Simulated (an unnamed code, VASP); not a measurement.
# One calculation of TaN, two programs

```
CELL_PARAMETERS angstrom
3.05000 0.00000 0.00000
-1.52500 2.64138 0.00000
0.00000 0.00000 4.94000
ATOMIC_POSITIONS crystal
Ta 0.33333 0.66667 0.00946
Ta 0.66667 0.33333 0.50946
N 0.33333 0.66667 0.37554
N 0.66667 0.33333 0.87554
```

Alike in both runs: functional r2SCAN; k mesh 18 × 18 × 8; occupations gaussian, width 0.1 eV; no spin polarisation.

The unnamed code relaxed the structure, and its values are those at the end. VASP's run is a single point on that final structure, the one shown.

|  | VASP | unnamed code |
| --- | --- | --- |
| version | VASP 6.6.1 | unnamed code |
| potentials or method | VASP PAW PBE potentials, release 64 (Ta_pv, N) | scalar-relativistic, plane waves, PAW |
| plane-wave cutoff (eV) | 520 | 500 |
| valence electrons in the cell | 32 | 36 |

The unnamed code gave:

- gap on the k mesh at the Fermi level (eV): none
- rms of the force components (eV/Å): 0.006

Question: What did VASP give for the same quantities?

Answer: gap on the k mesh at the Fermi level (eV): none; rms of the force components (eV/Å): 0.030.

VASP's potentials were made for PBE, not for r2SCAN. A gap of «none» marks a metal or a gap that the smearing closes. With one functional, cell and mesh, what is left measures potentials, basis and numerics. VASP's potentials hold 32 valence electrons a cell and the unnamed code's 36, so a difference there can come from the potentials and not from the codes. The unnamed code's warnings: stress scf threshold loose.

Spin-orbit coupling is off throughout.

Time and hardware:

- unnamed code: 91 s of wall time on 1 thread of an Intel Xeon 6975P-C (Granite Rapids), started by `dft run input.yaml --threads 1 --pin off --max-ram 2560MiB --backend cpu --events-out ev --progress --plain --runs-dir out`.

Each time is that of a single run on a host shared with other jobs, which can slow it. The unnamed code's time covers its whole relaxation, of 7 steps. The unnamed code was a development build. These times show the scale of the cost.
